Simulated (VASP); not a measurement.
# GaSb in VASP: single point with PBE+D3(BJ)

Aim: the single point of GaSb with PBE+D3(BJ).

All numbers are computed with VASP 6.6.1; they aren't measurements. Logs are shortened: lines on timing, memory, paths and dates and some standing lists are left out, and cuts for length are marked.

**1. The cell of the first run**

The cell holds a slab with vacuum, 4 atoms: a = 4.349 Å, b = 4.349 Å, c = 18.910 Å, α = 90.00°, β = 90.00°, γ = 120.00°.

**2. Single point, PBE+D3(BJ) (layers slid over each other, then relaxed in part)**

Contents of INCAR:

```
SYSTEM = GaSb
PREC     = Accurate       ! precision mode
ENCUT    = 400            ! plane-wave cutoff, eV
EDIFF    = 1E-6           ! SCF threshold, eV
ISMEAR   = 0              ! smearing method
SIGMA    = 0.05           ! smearing width, eV
LREAL    = .False.        ! projectors in reciprocal space
LASPH    = .True.         ! aspherical terms in the spheres
NELM     = 120            ! most SCF steps
ALGO     = Normal         ! electronic algorithm
ISIF     = 2              ! what is computed and relaxed
LWAVE    = .False.        ! write WAVECAR
LCHARG   = .False.        ! write CHGCAR
LDIPOL   = .True.       
IDIPOL   = 3            
DIPOL    = 0.5 0.5 0.351
GGA      = PE             ! functional
IVDW     = 12             ! dispersion correction
NBANDS   = 26             ! bands
GGA_COMPAT= .False.      
NELMDL   = -8
```

Contents of KPOINTS:

```
regular mesh
0
Gamma
  6 6 1
  0 0 0
```

Contents of POSCAR:

```
GaSb
1.0
    4.3491655765      0.0000000000      0.0000000000
   -2.1745827882      3.7664878745      0.0000000000
    0.0000000000      0.0000000000     18.9102903910
Ga Sb
2 2
Direct
    0.3333333333      0.6666666667      0.2968981916
    0.3333333333      1.6666666667      0.4671545190
    0.6666666667      0.3333333333      0.2379656741
    0.6666666667      1.3333333333      0.4022717181
```

Potentials or basis: VASP PAW PBE potentials, release 64 (Ga_d, Sb).

Launch:

```console
cat potpaw_PBE.64/Ga_d/POTCAR potpaw_PBE.64/Sb/POTCAR > POTCAR
mpirun -np 1 vasp_std > vasp.out
```

OUTCAR:

```text
SYSTEM = GaSb
   PREC = Accurate
   ENCUT = 400
   EDIFF = 1E-6
   ISMEAR = 0
   LREAL = .False.
   LASPH = .True.
   NELM = 120
   ISIF = 2
   GGA = PE
   IVDW = 12
   NELMDL = -8
 IVDW          = 12

 ion  position               nearest neighbor table
   1  0.333  0.667  0.297-   3 2.75   3 2.75   3 2.75   4 3.21   4 3.21   4 3.21
   2  0.333  0.667  0.467-   4 2.79   4 2.79   4 2.79
   3  0.667  0.333  0.238-   1 2.75   1 2.75   1 2.75   4 3.11
   4  0.667  0.333  0.402-   2 2.79   2 2.79   2 2.79   3 3.11   1 3.21   1 3.21   1 3.21

  LATTYP: Found a hexagonal cell.
 ALAT       =     4.3491655765
 C/A-ratio  =     4.3480272384

  Lattice vectors:

 A1 = (   4.3491655765,   0.0000000000,   0.0000000000)
 A2 = (  -2.1745827882,   3.7664878745,   0.0000000000)
 A3 = (   0.0000000000,   0.0000000000,  18.9102903910)

Analysis of symmetry for initial positions (statically):
=====================================================================
 Subroutine PRICEL returns:
 Original cell was already a primitive cell.

 Routine SETGRP: Setting up the symmetry group for a
 hexagonal supercell.

 Subroutine GETGRP returns: Found  6 space group operations
 (whereof  6 operations were pure point group operations)
 out of a pool of 24 trial point group operations.

The static configuration has the point symmetry C_3v.

Analysis of symmetry for dynamics (positions and initial velocities):
=====================================================================
 Subroutine PRICEL returns:
 Original cell was already a primitive cell.

 Routine SETGRP: Setting up the symmetry group for a
 hexagonal supercell.

 Subroutine GETGRP returns: Found  6 space group operations
 (whereof  6 operations were pure point group operations)
 out of a pool of 24 trial point group operations.

The dynamic configuration has the point symmetry C_3v.

 Subroutine INISYM returns: Found  6 space group operations
 (whereof  6 operations are pure point group operations),
 and found     1 'primitive' translations

----------------------------------------------------------------------------------------

                                     Primitive cell

  volume of cell :     309.7710

  direct lattice vectors                    reciprocal lattice vectors
     4.349165576  0.000000000  0.000000000     0.229929163  0.132749664  0.000000000
    -2.174582788  3.766487875  0.000000000     0.000000000  0.265499328  0.000000000
     0.000000000  0.000000000 18.910290391     0.000000000  0.000000000  0.052881261

  length of vectors
     4.349165576  4.349165576 18.910290391     0.265499328  0.265499328  0.052881261

  position of ions in fractional coordinates (direct lattice)
     0.333333333  0.666666667  0.296898192
     0.333333333  0.666666667  0.467154519
     0.666666667  0.333333333  0.237965674
     0.666666667  0.333333333  0.402271718

  ion indices of the primitive-cell ions
   primitive index   ion index
                 1           1
                 2           2
                 3           3
                 4           4

----------------------------------------------------------------------------------------

 KPOINTS: regular mesh

Automatic generation of k-mesh.
 Grid dimensions read from file:
 generate k-points for:    6    6    1

 Generating k-lattice:

  Cartesian coordinates                     Fractional coordinates (reciprocal lattice)
     0.038321527  0.022124944  0.000000000     0.166666667  0.000000000  0.000000000
     0.000000000  0.044249888  0.000000000     0.000000000  0.166666667  0.000000000
     0.000000000  0.000000000  0.052881261     0.000000000  0.000000000  1.000000000

  Length of vectors
     0.044249888  0.044249888  0.052881261

  Shift w.r.t. Gamma in fractional coordinates (k-lattice)
     0.000000000  0.000000000  0.000000000

 Subroutine IBZKPT returns following result:
 ===========================================

 Found      7 irreducible k-points:

 Following reciprocal coordinates:
            Coordinates               Weight
  0.000000  0.000000  0.000000      1.000000
  0.166667 -0.000000  0.000000      6.000000
  0.333333  0.000000  0.000000      6.000000
  0.500000 -0.000000  0.000000      3.000000
  0.166667  0.166667  0.000000      6.000000
  0.333333  0.166667  0.000000     12.000000
  0.333333  0.333333  0.000000      2.000000
   k-points           NKPTS =      7   k-points in BZ     NKDIM =      7   number of bands    NBANDS=     26
   number of dos      NEDOS =    301   number of ions     NIONS =      4
   total plane-waves  NPLWV =  98784
   dimension x,y,z NGX =    28 NGY =   28 NGZ =  126
   dimension x,y,z NGXF=    56 NGYF=   56 NGZF=  252
   ions per type =               2   2
   NGX,Y,Z   is equivalent  to a cutoff of  10.70, 10.70, 11.08 a.u.
   NGXF,Y,Z  is equivalent  to a cutoff of  21.41, 21.41, 22.15 a.u.
 SYSTEM =  GaSb
   PREC   = accura    normal or accurate (medium, high low for compatibility)
   ISTART =      0    job   : 0-new  1-cont  2-samecut
   ICHARG =      2    charge: 1-file 2-atom 10-const
   ISPIN  =      1    spin polarized calculation?
   LNONCOLLINEAR =      F non collinear calculations
   LSORBIT =      F    spin-orbit coupling
   LASPH  =      T    aspherical Exc in radial PAW
   ENCUT  =  400.0 eV  29.40 Ry    5.42 a.u.   7.09  7.09 30.84*2*pi/ulx,y,z
   NELM   =    120;   NELMIN=  2; NELMDL= -8     # of ELM steps
   EDIFF  = 0.1E-05   stopping-criterion for ELM
   LREAL  =      F    real-space projection
   EDIFFG = 0.1E-04   stopping-criterion for IOM
   NSW    =      0    number of steps for IOM
   IBRION =     -1    ionic relax: 0-MD 1-quasi-New 2-CG
   NFREE  =      0    steps in history (QN), initial steepest desc. (CG)
   ISIF   =      2    stress and relaxation
   ISYM   =      2    0-nonsym 1-usesym 2-fastsym
   POTIM  = 0.5000    time-step for ionic-motion
   TEBEG  =    0.0;   TEEND  =   0.0 temperature during run
   PSTRESS=    0.0 pullay stress
   NELECT =      36.0000    total number of electrons
   NUPDOWN=      -1.0000    fix difference up-down
   EMIN   =  10.00;   EMAX   =-10.00  energy-range for DOS
   EFERMI =   0.00;   METHOD = LEGACY
   ISMEAR =     0;   SIGMA  =   0.05  broadening in eV -4-tet -1-fermi 0-gaus
   EFERMI_NEDOS =   21; number of points for ismear=-14 and -15
   IALGO  =     38    algorithm
   IMIX   =      4    mixing-type and parameters
     AMIX     =   0.40;   BMIX     =  1.00
     AMIX_MAG =   1.60;   BMIX_MAG =  1.00
  volume/ion in A,a.u.               =      77.44       522.61
  Fermi-wavevector in a.u.,A,eV,Ry     =   0.798906  1.509713  8.683919  0.638250
  Thomas-Fermi vector in A             =   1.905907
   LORBIT       =      0    0 simple, 1 ext, 2 COOP (PROOUT), +10 PAW based schemes
   GGA     = PE    functional components
   LHFCALC =     F    Hartree Fock is set to
   AEXX    =    0.0000 exact exchange contribution
   IVDW    =    12    specifies the selected vdW correction
   LEPSILON=     F    determine dielectric tensor
   LRPA    =     F    only Hartree local field effects (RPA)
 non-spin polarized calculation
 Gauss-broadening in eV      SIGMA  =   0.05
  energy-cutoff  :      400.00
  volume of cell :      309.77
 maximum number of plane-waves:      5661
   NGX = 15   NGY = 15   NGZ = 61

 dipolmoment           0.000000      0.000000     -0.011891 electrons x Angstroem

 number of electron      35.9999978 magnetization

 dipolmoment           0.000000      0.000000      0.017106 electrons x Angstroem

 Free energy of the ion-electron system (eV)
  ---------------------------------------------------
  ext. energy  EPLUGINS =         0.00000000
  ---------------------------------------------------
  free energy    TOTEN  =       -13.18444325 eV

  energy without entropy =      -13.17916993  energy(sigma->0) =      -13.18180659

 E-fermi :  -0.9055     XC(G=0):  -4.0837

 val. band max:       -0.9176474811   @ k =   0.1667  -0.0000   0.0000
 cond. band min:      -0.8399095093   @ k =   0.3333   0.0000   0.0000
 fundamental gap:      0.0777379719
 Fermi energy:        -0.9054635399

 k-point     1 :       0.0000    0.0000    0.0000
  band No.  band energies     occupation
      1     -15.8653      2.00000
      2     -15.8653      2.00000
      3     -15.8595      2.00000
      4     -15.8399      2.00000
      5     -15.8399      2.00000
      6     -15.4020      2.00000
[... 18 lines left out ...]
     25       2.9791      0.00000
     26       3.1184      0.00000

 k-point     2 :       0.1667   -0.0000    0.0000
  band No.  band energies     occupation
      1     -15.8742      2.00000
      2     -15.8631      2.00000
      3     -15.8534      2.00000
      4     -15.8425      2.00000
      5     -15.8391      2.00000
      6     -15.4104      2.00000
[... 18 lines left out ...]
     25       3.3008      0.00000
     26       3.3933      0.00000

 k-point     3 :       0.3333    0.0000    0.0000
  band No.  band energies     occupation
      1     -15.8861      2.00000
      2     -15.8600      2.00000
      3     -15.8509      2.00000
      4     -15.8440      2.00000
      5     -15.8364      2.00000
      6     -15.4224      2.00000
[... 18 lines left out ...]
     25       4.2725      0.00000
     26       4.5748      0.00000

 k-point     4 :       0.5000   -0.0000    0.0000
  band No.  band energies     occupation
      1     -15.8914      2.00000
      2     -15.8591      2.00000
      3     -15.8529      2.00000
      4     -15.8420      2.00000
      5     -15.8343      2.00000
      6     -15.4279      2.00000
[... 18 lines left out ...]
     25       4.2531      0.00000
     26       5.5150      0.00000

 k-point     5 :       0.1667    0.1667    0.0000
  band No.  band energies     occupation
      1     -15.8824      2.00000
      2     -15.8614      2.00000
      3     -15.8492      2.00000
      4     -15.8455      2.00000
      5     -15.8375      2.00000
      6     -15.4190      2.00000
[... 18 lines left out ...]
     25       3.8379      0.00000
     26       4.0439      0.00000

 k-point     6 :       0.3333    0.1667    0.0000
  band No.  band energies     occupation
      1     -15.8894      2.00000
      2     -15.8605      2.00000
      3     -15.8503      2.00000
      4     -15.8435      2.00000
      5     -15.8361      2.00000
      6     -15.4266      2.00000
[... 18 lines left out ...]
     25       4.4720      0.00000
     26       4.9223      0.00000

 k-point     7 :       0.3333    0.3333    0.0000
  band No.  band energies     occupation
      1     -15.8900      2.00000
      2     -15.8615      2.00000
      3     -15.8482      2.00000
      4     -15.8437      2.00000
      5     -15.8378      2.00000
      6     -15.4279      2.00000
[... 18 lines left out ...]
     25       4.7402      0.00000
     26       4.8168      0.00000

------------------------ aborting loop because EDIFF is reached ----------------------------------------

 vacuum level on the upper side and lower side of the slab       (xc-potential included)        -0.056        -0.231

 Edisp (eV)   -0.92874

 E8    (eV) :    -0.4536

  FORCE on cell =-STRESS in cart. coord.  units (eV):
  Direction    XX          YY          ZZ          XY          YZ          ZX
  --------------------------------------------------------------------------------------
  -------------------------------------------------------------------------------------
  Total      -1.48887    -1.48887    -0.06106    -0.00000     0.00000    -0.00000
  in kB      -7.70065    -7.70065    -0.31583    -0.00000     0.00000    -0.00000
  external pressure =       -5.24 kB  Pullay stress =        0.00 kB

 VOLUME and BASIS-vectors are now :
 -----------------------------------------------------------------------------
  energy-cutoff  :      400.00
  volume of cell :      309.77
      direct lattice vectors                 reciprocal lattice vectors
     4.349165576  0.000000000  0.000000000     0.229929163  0.132749664  0.000000000
    -2.174582788  3.766487875  0.000000000     0.000000000  0.265499328  0.000000000
     0.000000000  0.000000000 18.910290391     0.000000000  0.000000000  0.052881261

 POSITION                                       TOTAL-FORCE (eV/Angst)
 -----------------------------------------------------------------------------------
     -0.00000      2.51099      5.61443        -0.000000     -0.000000      0.011952
     -0.00000      2.51099      8.83403        -0.000000      0.000000      0.010028
      2.17458      1.25550      4.50000         0.000000     -0.000000     -0.024695
      2.17458      1.25550      7.60708         0.000000     -0.000000      0.002715
 -----------------------------------------------------------------------------------
    total drift:                                0.000002      0.000003     -0.004782

  FREE ENERGIE OF THE ION-ELECTRON SYSTEM (eV)
  ---------------------------------------------------
  free  energy   TOTEN  =       -14.1131868586 eV

  energy  without entropy=      -14.1079135353  energy(sigma->0) =      -14.11055020

 vacuum level on the upper side and lower side of the slab         3.382         3.203
```

Wall time 66 s (1 thread of Intel Xeon 8481C, shared host); peak memory 0.3 GiB.

Results:

```yaml
Free_energy: -14.1132 eV
Largest_force: 0.025 eV/Å
Band_gap_on_the_k_mesh: zero (bands 18 and 19 overlap by 0.67 eV)
Dispersion_energy_per_atom: -0.232 eV
```

Forces on the atoms (eV/Å):
```
Ga   0.000  0.000  0.012
Ga   0.000  0.000  0.010
Sb   0.000  0.000 -0.025
Sb   0.000  0.000  0.003
```

Caveat: the cell differs from its parent crystal (layers slid over each other, then relaxed in part); spin-orbit coupling is left out, which moves the levels of the heavy elements.

The gap in the log of VASP goes by the Fermi energy; the results here count the filled bands.